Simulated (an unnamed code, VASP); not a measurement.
**MnHg in VASP and in the unnamed code**

```
Mn Hg
1.0
     3.30978    0.00000    0.00000
     0.00000    3.30978    0.00000
     0.00000    0.00000    3.33494
Mn Hg
1 1
Cartesian
  1.6549 1.6549 1.6675
  0.0000 0.0000 0.0000
```

Change from the starting cell: volume scaled by 1.02.

Alike in both runs: task single point; functional PBE; k mesh 11 × 11 × 11; occupations fermi-dirac, width 0.05 eV; collinear spin.

|  | VASP | unnamed code |
| --- | --- | --- |
| version | VASP 6.6.1 | unnamed code |
| potentials or method | VASP PAW PBE potentials, release 64 (Mn_pv, Hg), cutoff 520 eV | all-electron LAPW, scalar-relativistic |

```tsv
	VASP	unnamed code	unnamed code less VASP
pressure (GPa)	1.0	0.6	-0.40
traceless stress, the component that is largest in VASP (GPa)	-0.10	-0.10	+0.006
net moment per atom (μB)	1.98	1.98	-0.001
size of the moment on the site where the two differ most (μB)	3.86	3.97	+0.113
```

Site moments also hang on the region over which each program counts them. The unnamed code ran all-electron here, and VASP with PAW potentials.

Spin-orbit coupling is off throughout.
